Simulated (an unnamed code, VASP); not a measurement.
## One calculation of GaSb, two programs

```
CELL_PARAMETERS angstrom
0.04865 3.09246 3.09246
3.09246 0.04865 3.09246
3.09246 3.09246 0.04865
ATOMIC_POSITIONS crystal
Ga 0.00108 0.00108 0.00108
Sb 0.24892 0.24892 0.24892
```

Change from the starting cell: strained cell.

Alike in both runs: functional PBEsol; k mesh 12 × 12 × 12; occupations gaussian, width 0.1 eV; no spin polarisation.

The unnamed code relaxed the structure, and its values are those at the end. VASP's run is a single point on that final structure, the one shown.

```csv
,VASP,unnamed code
version,VASP 6.6.1,unnamed code
potentials or method,"VASP PAW PBE potentials, release 64 (Ga_d, Sb)","scalar-relativistic, plane waves, PAW"
plane-wave cutoff (eV),500,420
valence electrons in the cell,18,28
```

The unnamed code gave:

```
gap on the k mesh at the Fermi level (eV) : none
pressure (GPa)                            : -0.6
```

Q: Estimate VASP's values.

A: gap on the k mesh at the Fermi level (eV): none; pressure (GPa): -0.5.

VASP's potentials were made for PBE, not for PBEsol. A gap of «none» marks a metal or a gap that the smearing closes. VASP's potentials hold 18 valence electrons a cell and the unnamed code's 28, so a difference there can come from the potentials and not from the codes. The unnamed code's warnings: stress scf threshold loose.

Spin-orbit coupling is off throughout.

How long it took:

- unnamed code: 10 s of wall time on 4 threads of an Intel Xeon Platinum 8559C (Emerald Rapids), started by `dft run input.yaml --threads 4 --pin off --max-ram 10240MiB --backend cpu --events-out ev --progress --plain --runs-dir out`.

Each time is that of a single run on a shared host, so it is rough. The unnamed code's time covers its whole relaxation, of 3 steps. The unnamed code was a development build. These times show the scale of the cost.
